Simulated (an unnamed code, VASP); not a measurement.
**GaBiTe2Se in VASP and in the unnamed code**

File INCAR:

```
  PREC = Accurate
  ENCUT = 600
  EDIFF = 1E-6
  ISMEAR = 0
  SIGMA = 0.1
  LREAL = False
  LASPH = True
  NELM = 80
  ALGO = Normal
  ISIF = 3
  LWAVE = False
  LCHARG = False
  GGA = PE
  IBRION = 2
  NSW = 90
  EDIFFG = -0.04
```

The input KPOINTS:

```
Automatic mesh
0
Gamma
  4 4 2
```

The input POSCAR:

```
GaBiTe2Se
1.0
    4.3842148600      0.0000000000      0.0000000000
    0.0000000000      4.3842148600      0.0000000000
    0.0000000000      0.0000000000      9.4130045200
Ga Bi Te Se
1 1 2 1
Direct
    0.0000000000      0.0000000000      0.5000000000
    0.0000000000      0.0000000000      0.0000000000
    0.5000000000      0.5000000000      0.2200437700
    0.5000000000      0.5000000000      0.7799562300
    0.5000000000      0.5000000000      0.0000000000
```

Input for the unnamed code:

```yaml
crystal:
  lattice:
    - [4.38421486, 0.0, 0.0]
    - [0.0, 4.38421486, 0.0]
    - [0.0, 0.0, 9.41300452]
  atoms:
    - { symbol: Ga, position: [0.0, 0.0, 0.5] }
    - { symbol: Bi, position: [0.0, 0.0, 0.0] }
    - { symbol: Te, position: [0.5, 0.5, 0.22004377] }
    - { symbol: Te, position: [0.5, 0.5, 0.77995623] }
    - { symbol: Se, position: [0.5, 0.5, 0.0] }
basis:
  ecutwfc: 420
kpoints:
  mp_grid: { grid: [4, 4, 2] }
hamiltonian:
  xc: pbe
scf:
  occupations: { method: gaussian, width: 0.1 }
  lower_state_search: "off"
output:
  forces: true
  stress: true
  eigenvalues: true
relax:
  adjacent_minimum: "off"
  f_tol: 0.04
  max_steps: 70
  cell: { stress_tol: 0.4 }
```

Alike in both runs: task relaxation of cell and atoms; functional PBE; k mesh 4 × 4 × 2; occupations gaussian, width 0.1 eV; no spin polarisation.

|  | VASP | unnamed code |
| --- | --- | --- |
| version | VASP 6.6.1 | unnamed code |
| potentials or method | VASP PAW PBE potentials, release 64 (Ga_d, Bi_d, Te, Se) | scalar-relativistic, plane waves, PAW |
| plane-wave cutoff (eV) | 600 | 420 |
| valence electrons in the cell | 46 | 76 |

```csv
,VASP,unnamed code,unnamed code less VASP
"gap on the k mesh at the Fermi level, each at its own relaxed structure (eV)",none,none,-
relaxed volume (Å³/atom),33.94,31.08,-2.865
relaxed length of the cell vector where the two differ most in proportion (Å),9.892,8.588,-1.3039
```

A gap of «none» marks a metal or a gap that the smearing closes. One of these differences is far larger than is usual between the two programs; its cause wasn't traced. VASP's potentials hold 46 valence electrons a cell and the unnamed code's 76, so a difference there can come from the potentials and not from the codes.

Neither program's run includes spin-orbit coupling.

Cost of the runs:

- unnamed code: 184 s of wall time on 1 thread of an Intel Xeon at 2.5 GHz (Skylake/Cascade Lake), started by `dft run input.yaml --threads 1 --pin off --max-ram 2560MiB --backend cpu --events-out ev --progress --plain --runs-dir out`.

Each time is that of a single run on a shared host, so it is rough. The unnamed code's time covers its whole relaxation, of 11 steps. The unnamed code was a development build.
